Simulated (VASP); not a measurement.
Wanted: the native input for a VASP 6.6.1 run.

```
Task                   : relaxation of cell and atoms
Functional             : PBE
Potentials or basis    : VASP PAW PBE potentials, release 64 (Zr_sv)
Cutoff                 : 500 eV
k mesh                 : 7 × 7 × 4
Occupations            : fermi-dirac, width 0.05 eV
Spin                   : no spin polarisation
Dipole correction      : no
Further INCAR settings : ALGO = Normal; EDIFF = 1e-07; IBRION = 2; EDIFFG = -0.01; NSW = 60; ISIF = 3
```

The structure of Zr lies in POSCAR:

```
Zr
1.0
    3.2320000000      0.0000000000      0.0000000000
   -1.6160000000      2.7989941000      0.0000000000
    0.0000000000      0.0000000000      5.1470000000
Zr
2
Direct
    0.3333333333      0.6666666667      0.2500000000
    0.6666666667      0.3333333333      0.7500000000
```

The input as run:

INCAR

```
SYSTEM = Zr
PREC = Accurate
ENCUT = 500
EDIFF = 1E-7
ISMEAR = -1
SIGMA = 0.05
LREAL = .False.
LASPH = .True.
NELM = 120
ALGO = Normal
ISIF = 3
LWAVE = .False.
LCHARG = .False.
GGA = PE
IBRION = 2
NSW = 60
EDIFFG = -0.01
GGA_COMPAT = .False.
NELMIN = 4
```

KPOINTS

```
regular mesh
0
Gamma
  7 7 4
  0 0 0
```

Potentials or basis: VASP PAW PBE potentials, release 64 (Zr_sv).

Command:

```sh
$ cat potpaw_PBE.64/Zr_sv/POTCAR > POTCAR
$ mpirun -np 1 vasp_std > vasp.out
```

It gave:

| Property | Result |
| --- | --- |
| Relaxed volume | 23.42 Å³/atom |
| Relaxed cell | a = 3.239 Å, b = 3.239 Å, c = 5.157 Å, α = 90.00°, β = 90.00°, γ = 120.00° |
| Space group after relaxing (to 0.1 Å) | P6_3/mmc (No. 194) |
| Energy gained by relaxing | 0.3 meV/atom |
| Ionic steps | 3 |
| Pressure after relaxing | 0.0 GPa |
| Band gap on the k mesh | zero (bands 12 and 13 overlap by 0.93 eV) |

It took 36 s on 1 thread of Intel Xeon 8481C, on a shared host, peak memory 0.16 GiB.
